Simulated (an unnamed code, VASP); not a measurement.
# Si in VASP and in the unnamed code

```xyz
2
Lattice="0.0000 2.7042 2.8426 2.5556 0.0000 2.8426 2.5556 2.7042 0.0000" Properties=species:S:1:pos:R:3 pbc="T T T"
Si    2.5556    2.7042    2.8426
Si    3.8334    4.0563    4.2639
```

Change from the starting cell: strain +e along x and -e along y -0.0275, strain +e along z and -e/2 along x and y +0.0525.

Alike in both runs: task single point; functional LDA; k mesh 12 × 12 × 12; occupations gaussian, width 0.05 eV; no spin polarisation.

```csv
,VASP,unnamed code
version,VASP 6.6.1,unnamed code
potentials or method,"VASP PAW LDA potentials, release 64 (Si), cutoff 520 eV","scalar-relativistic, plane waves, PAW"
valence electrons in the cell,8,8
```

```csv
,VASP,unnamed code,unnamed code less VASP
gap on the k mesh at the Fermi level (eV),none,none,-
pressure (GPa),0.0,0.0,-0.05
"traceless stress, the component that is largest in VASP (GPa)",-5.34,-5.34,-0.004
```

LDA's correlation is that of Perdew and Zunger in VASP and of Perdew and Wang (1992) in the unnamed code. A gap of «none» marks a metal or a gap that the smearing closes.

Run times:

|  | VASP | unnamed code |
| --- | --- | --- |
| wall time | not given | 2 s |
| run on | 1 core | 1 thread |
| processor | Intel Xeon Platinum 8259CL (Skylake/Cascade Lake) | AMD EPYC 9R45 (Zen 5) |
| launch command | `mpirun -np 1 vasp_std > vasp.out` | `dft run input.yaml --threads 1 --pin off --max-ram 2048MiB --backend cpu --events-out ev --progress --plain --runs-dir out` |

Each time is that of a single run on a host shared with other jobs, which can slow it. A time includes anything else that the run computed. The unnamed code was a development build. These times show the scale of the cost.
